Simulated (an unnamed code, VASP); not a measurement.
Tl3F2: VASP beside the unnamed code

```
Tl F
1.0
     1.83827    1.06132   10.29505
    -1.83827    1.06132   10.29505
     0.00000   -2.12265   10.29505
Tl F
3 2
Direct
  0.00000 0.00000 0.00000
  0.21580 0.21580 0.21580
  0.78420 0.78420 0.78420
  0.39274 0.39274 0.39274
  0.60726 0.60726 0.60726
```

Alike in both runs: functional PBE; k mesh 6 × 6 × 6; occupations gaussian, width 0.1 eV; no spin polarisation.

The unnamed code relaxed the structure, and its values are those at the end. VASP's run is a single point on that final structure, the one shown.

|  | VASP | unnamed code |
| --- | --- | --- |
| version | VASP 6.6.1 | unnamed code |
| potentials or method | VASP PAW PBE potentials, release 64 (Tl_d, F) | scalar-relativistic, plane waves, PAW |
| plane-wave cutoff (eV) | 520 | 420 |
| valence electrons in the cell | 53 | 53 |

```csv
,VASP,unnamed code,unnamed code less VASP
gap on the k mesh at the Fermi level (eV),none,none,-
pressure (GPa),-0.2,0.0,+0.14
rms of the force components (eV/Å),0.014,0.012,-0.0011
```

A gap of «none» marks a metal or a gap that the smearing closes. The functional is the same, so the differences come from potentials, cutoffs and numerics.

Neither program's run includes spin-orbit coupling.

How long it took:

- unnamed code: 47 s of wall time on 1 thread of an Intel Xeon 6975P-C (Granite Rapids), started by `dft run input.yaml --threads 1 --pin off --max-ram 2560MiB --backend cpu --events-out ev --progress --plain --runs-dir out`.

Each run was timed once on a host shared with other jobs, which can slow it. The unnamed code's time covers its whole relaxation, of 10 steps. The unnamed code was a development build. These times show the scale of the cost.
